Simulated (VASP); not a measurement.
# W (P6_3/mmc) in VASP: further runs

The runs below take W through single point, with PBE.

Everything below comes from runs of VASP 6.6.1. Logs are shortened: lines on timing, memory, paths and dates and some standing lists are left out, and cuts for length are marked.

## 1. The cell of the first run

It takes space group P6_3/mmc (No. 194, hexagonal). Conventional cell: a = 2.670 Å, b = 2.670 Å, c = 9.407 Å, α = 90.00°, β = 90.00°, γ = 120.00°. W (site symmetry -3m) has 12 W at 2.67 to 2.81 Å within 3.5 Å. Within 3.5 Å of W (site symmetry -6m2) lie 12 W at 2.67 to 2.81 Å.

This isn't the form of W at room conditions, which is bcc.

## 2. Single point, PBE (14.52 Å³/atom)

Input file INCAR:

```
PREC = Accurate
ENCUT = 520
EDIFF = 1E-6
ISMEAR = -1
SIGMA = 0.1
LREAL = F
LASPH = T
NELM = 100
ALGO = Normal
ISIF = 2
LWAVE = F
LCHARG = F
GGA = PE
NBANDS = 36
```

Input file KPOINTS:

```
Automatic mesh
0
Gamma
  15 15 4
```

Input file POSCAR:

```
W
1.0
    2.6699495929      0.0000000000      0.0000000000
   -1.3349747965      2.3122441742      0.0000000000
    0.0000000000      0.0000000000      9.4070555972
W
4
Direct
    0.0000000000      0.0000000000      1.0000000000
    0.0000000000      0.0000000000      0.5000000000
    0.3333333333      0.6666666667      0.2500000000
    0.6666666667      0.3333333333      0.7500000000
```

Potentials or basis: VASP PAW PBE potentials, release 64 (W_sv).

Launch:

```bash
cat potpaw_PBE.64/W_sv/POTCAR > POTCAR
mpirun -np 1 vasp_std > vasp.out
```

OUTCAR:

```text
PREC = Accurate
   ENCUT = 520
   EDIFF = 1E-6
   ISMEAR = -1
   LREAL = F
   LASPH = T
   NELM = 100
   ISIF = 2
   GGA = PE

 ion  position               nearest neighbor table
   1  0.000  0.000  0.000-   3 2.81   4 2.81   3 2.81   4 2.81   4 2.81   3 2.81
   2  0.000  0.000  0.500-   3 2.81   4 2.81   3 2.81   4 2.81   4 2.81   3 2.81
   3  0.333  0.667  0.250-   1 2.81   2 2.81   1 2.81   2 2.81   1 2.81   2 2.81
   4  0.667  0.333  0.750-   1 2.81   2 2.81   1 2.81   2 2.81   1 2.81   2 2.81

  LATTYP: Found a hexagonal cell.
 ALAT       =     2.6699495929
 C/A-ratio  =     3.5233083135

  Lattice vectors:

 A1 = (   2.6699495929,   0.0000000000,   0.0000000000)
 A2 = (  -1.3349747965,   2.3122441742,   0.0000000000)
 A3 = (   0.0000000000,   0.0000000000,   9.4070555972)

Analysis of symmetry for initial positions (statically):
=====================================================================
 Subroutine PRICEL returns:
 Original cell was already a primitive cell.

 Routine SETGRP: Setting up the symmetry group for a
 hexagonal supercell.

 Subroutine GETGRP returns: Found 24 space group operations
 (whereof 12 operations were pure point group operations)
 out of a pool of 24 trial point group operations.

The static configuration has the point symmetry D_3d.
 The point group associated with its full space group is D_6h.

Analysis of symmetry for dynamics (positions and initial velocities):
=====================================================================
 Subroutine PRICEL returns:
 Original cell was already a primitive cell.

 Routine SETGRP: Setting up the symmetry group for a
 hexagonal supercell.

 Subroutine GETGRP returns: Found 24 space group operations
 (whereof 12 operations were pure point group operations)
 out of a pool of 24 trial point group operations.

The dynamic configuration has the point symmetry D_3d.
 The point group associated with its full space group is D_6h.

 Subroutine INISYM returns: Found 24 space group operations
 (whereof 12 operations are pure point group operations),
 and found     1 'primitive' translations

----------------------------------------------------------------------------------------

                                     Primitive cell

  volume of cell :      58.0752

[... 88 lines left out ...]
   LSORBIT =      F    spin-orbit coupling
   LASPH  =      T    aspherical Exc in radial PAW
   ENCUT  =  520.0 eV  38.22 Ry    6.18 a.u.   4.96  4.96 17.49*2*pi/ulx,y,z
   NELM   =    100;   NELMIN=  2; NELMDL= -5     # of ELM steps
   EDIFF  = 0.1E-05   stopping-criterion for ELM
   LREAL  =      F    real-space projection
   EDIFFG = 0.1E-04   stopping-criterion for IOM
   NSW    =      0    number of steps for IOM
   IBRION =     -1    ionic relax: 0-MD 1-quasi-New 2-CG
   NFREE  =      0    steps in history (QN), initial steepest desc. (CG)
   ISIF   =      2    stress and relaxation
   ISYM   =      2    0-nonsym 1-usesym 2-fastsym
   POTIM  = 0.5000    time-step for ionic-motion
   TEBEG  =    0.0;   TEEND  =   0.0 temperature during run
   PSTRESS=    0.0 pullay stress
   NELECT =      56.0000    total number of electrons
   NUPDOWN=      -1.0000    fix difference up-down
   EMIN   =  10.00;   EMAX   =-10.00  energy-range for DOS
   EFERMI =   0.00;   METHOD = LEGACY
   ISMEAR =    -1;   SIGMA  =   0.10  broadening in eV -4-tet -1-fermi 0-gaus
   EFERMI_NEDOS =   21; number of points for ismear=-14 and -15
   IALGO  =     38    algorithm
   IMIX   =      4    mixing-type and parameters
     AMIX     =   0.40;   BMIX     =  1.00
     AMIX_MAG =   1.60;   BMIX_MAG =  1.00
  volume/ion in A,a.u.               =      14.52        97.98
  Fermi-wavevector in a.u.,A,eV,Ry     =   1.617362  3.056372 35.590953  2.615861
  Thomas-Fermi vector in A             =   2.711799
   LORBIT       =      0    0 simple, 1 ext, 2 COOP (PROOUT), +10 PAW based schemes
   GGA     = PE    functional components
   LHFCALC =     F    Hartree Fock is set to
   AEXX    =    0.0000 exact exchange contribution
   IVDW    =     0    specifies the selected vdW correction
   LEPSILON=     F    determine dielectric tensor
   LRPA    =     F    only Hartree local field effects (RPA)
 non-spin polarized calculation
  energy-cutoff  :      520.00
  volume of cell :       58.08
 maximum number of plane-waves:      1599
 NGX is ok and might be reduce to    20

 number of electron      55.9999996 magnetization

 Free energy of the ion-electron system (eV)
  ---------------------------------------------------
  ext. energy  EPLUGINS =         0.00000000
  ---------------------------------------------------
  free energy    TOTEN  =       -48.88462567 eV

  energy without entropy =      -48.76443933  energy(sigma->0) =      -48.82453250

 E-fermi :  12.3796     XC(G=0): -14.1269

 val. band max:       12.3668188834   @ k =   0.4000   0.2000   0.2500
 cond. band min:      12.4057902982   @ k =   0.3333   0.0667   0.5000
 fundamental gap:      0.0389714148
 Fermi energy:        12.3796177684

 k-point     1 :       0.0000    0.0000    0.0000
  band No.  band energies     occupation
      1     -61.2181      2.00000
      2     -61.1684      2.00000
      3     -61.1308      2.00000
      4     -61.0804      2.00000
      5     -26.2731      2.00000
      6     -25.6013      2.00000
[... 925 lines left out ...]
     35      17.7326      0.00000
     36      17.9366      0.00000

 [... further k-points ...]

------------------------ aborting loop because EDIFF is reached ----------------------------------------

  FORCE on cell =-STRESS in cart. coord.  units (eV):
  Direction    XX          YY          ZZ          XY          YZ          ZX
  --------------------------------------------------------------------------------------
  -------------------------------------------------------------------------------------
  Total       18.4024684     18.4024684     15.0642316     -0.0000000      0.0000000      0.0000000
  in kB      507.6871781    507.6871781    415.5919242     -0.0000000      0.0000000      0.0000000
  external PRESSURE =     476.9887601 kB  Pullay stress =       0.0000000 kB

 VOLUME and BASIS-vectors are now :
 -----------------------------------------------------------------------------
  energy-cutoff  :      520.00
  volume of cell :       58.08
      direct lattice vectors                 reciprocal lattice vectors
     2.669949593  0.000000000  0.000000000     0.374538906  0.216240138  0.000000000
    -1.334974797  2.312244174  0.000000000     0.000000000  0.432480277  0.000000000
     0.000000000  0.000000000  9.407055597     0.000000000  0.000000000  0.106303188

 POSITION                                       TOTAL-FORCE (eV/Angst)
 -----------------------------------------------------------------------------------
      0.00000      0.00000      0.00000         0.000000     -0.000000      0.000000
      0.00000      0.00000      4.70353         0.000000     -0.000000      0.000000
     -0.00000      1.54150      2.35176        -0.000000     -0.000000     -0.000000
      1.33497      0.77075      7.05529        -0.000000      0.000000     -0.000000
 -----------------------------------------------------------------------------------
    total drift:                                0.000000     -0.000000      0.000000

  FREE ENERGIE OF THE ION-ELECTRON SYSTEM (eV)
  ---------------------------------------------------
  free  energy   TOTEN  =       -48.8846256730 eV

  energy  without entropy=      -48.7644393307  energy(sigma->0) =      -48.82453250
```

OSZICAR:

```text
N       E                     dE             d eps       ncg     rms          rms(c)
DAV:   1     0.703736322403E+03    0.70374E+03   -0.31557E+04  5832   0.187E+03
DAV:   2    -0.134762607317E+02   -0.71721E+03   -0.70235E+03  6072   0.586E+02
DAV:   3    -0.499252390233E+02   -0.36449E+02   -0.34979E+02  6792   0.126E+02
DAV:   4    -0.508964538318E+02   -0.97121E+00   -0.94824E+00  7000   0.182E+01
DAV:   5    -0.509097712397E+02   -0.13317E-01   -0.13281E-01  6608   0.226E+00    0.483E+01
DAV:   6    -0.493632230127E+02    0.15465E+01   -0.18417E+00  6380   0.106E+01    0.214E+01
DAV:   7    -0.488989749103E+02    0.46425E+00   -0.12792E+00  6552   0.810E+00    0.814E-01
DAV:   8    -0.488881905904E+02    0.10784E-01   -0.51026E-02  6864   0.223E+00    0.406E-01
DAV:   9    -0.488846361694E+02    0.35544E-02   -0.19603E-02  6780   0.139E+00    0.927E-02
DAV:  10    -0.488846318151E+02    0.43543E-05   -0.78058E-04  6828   0.262E-01    0.480E-02
DAV:  11    -0.488846280780E+02    0.37371E-05   -0.58821E-05  6580   0.574E-02    0.363E-02
DAV:  12    -0.488846252750E+02    0.28031E-05   -0.17091E-05  6700   0.357E-02    0.584E-03
DAV:  13    -0.488846256730E+02   -0.39800E-06   -0.11246E-06  3536   0.108E-02
   1 F= -.48884626E+02 E0= -.48824533E+02  d E =-.120186E+00
```

stdout:

```text
POSCAR found type information on POSCAR W
 POSCAR found :  1 types and       4 ions
 scaLAPACK will be used
 LDA part: xc-table for (Slater+PW92), standard interpolation
 POSCAR, INCAR and KPOINTS ok, starting setup
 FFT: planning ... GRIDC
 FFT: planning ... GRID_SOFT
 FFT: planning ... GRID
 WAVECAR not read
 entering main loop
```

Run time: 79 s. Hardware: 1 thread of Oxide Virtual Turin-like, shared host; peak memory 0.22 GiB.

Results:

```yaml
Free_energy: -48.8846 eV
Pressure: 47.7 GPa
Band_gap_on_the_k_mesh: zero (bands 28 and 29 overlap by 2.56 eV)
```

Levels at points of the mesh, in eV from the Fermi level:
| k point | band 25 | band 26 | band 27 | band 28 | band 29 | band 30 | band 31 | band 32 |
| --- | --- | --- | --- | --- | --- | --- | --- | --- |
| (0.00, 0.00, 0.00) | -0.79 | -0.62 | -0.62 | -0.30 | -0.30 | -0.07 | -0.07 | 0.14 |
| (0.00, 0.00, 0.50) | -0.65 | -0.65 | -0.65 | -0.65 | -0.27 | -0.27 | -0.27 | -0.27 |

Caveat: the stress differs along the axes, from 42 to 51 GPa; spin-orbit coupling is left out, which moves the levels of the heavy elements.

## 3. Single point, PBE (15.18 Å³/atom)

This run uses another cell than the first one, of 15.18 Å³/atom.

Input file INCAR:

```
SYSTEM = W
PREC = Accurate
ENCUT = 520
EDIFF = 1E-7
ISMEAR = -1
SIGMA = 0.1
LREAL = .FALSE.
LASPH = .TRUE.
NELM = 60
ALGO = Normal
ISIF = 2
LWAVE = .FALSE.
LCHARG = .TRUE.
GGA = PE
LELF = .TRUE.
LVHAR = .TRUE.
NBANDS = 36
```

Input file KPOINTS:

```
Automatic mesh
0
G
  15 15 4
  0 0 0
```

Input file POSCAR:

```
W
1.0
    2.7098054628      0.0000000000      0.0000000000
   -1.3549027314      2.3467603700      0.0000000000
    0.0000000000      0.0000000000      9.5474801149
W
4
Direct
    0.0000000000      0.0000000000      1.0000000000
    0.0000000000      0.0000000000      0.5000000000
    0.3333333333      0.6666666667      0.2500000000
    0.6666666667      0.3333333333      0.7500000000
```

Potentials or basis: VASP PAW PBE potentials, release 64 (W_sv).

Launch:

```bash
cat potpaw_PBE.64/W_sv/POTCAR > POTCAR
mpirun -np 1 vasp_std > vasp.out
```

Wall time 91 s (1 thread of Oxide Virtual Turin-like, shared host); peak memory 0.22 GiB.

The run converged. Its results:

```
Free energy            : -49.5104 eV
Pressure               : 28.7 GPa
Band gap on the k mesh : zero (bands 28 and 29 overlap by 2.35 eV)
```

Stress tensor (GPa, compression positive):
```
30.59  0.00  0.00
 0.00 30.59  0.00
 0.00  0.00 24.84
```

Levels at points of the mesh, in eV from the Fermi level:
```tsv
k point	band 24	band 25	band 26	band 27	band 28	band 29	band 30	band 31	band 32	band 33
(0.00, 0.00, 0.00)	-0.70	-0.70	-0.54	-0.54	-0.24	-0.24	-0.03	-0.03	-0.01	2.38
(0.00, 0.00, 0.50)	-1.19	-0.58	-0.58	-0.58	-0.58	-0.21	-0.21	-0.21	-0.21	2.77
```

Caveat: the stress differs along the axes, from 25 to 31 GPa; spin-orbit coupling is left out, which moves the levels of the heavy elements.

The gap in the log of VASP goes by the Fermi energy; the results here count the filled bands.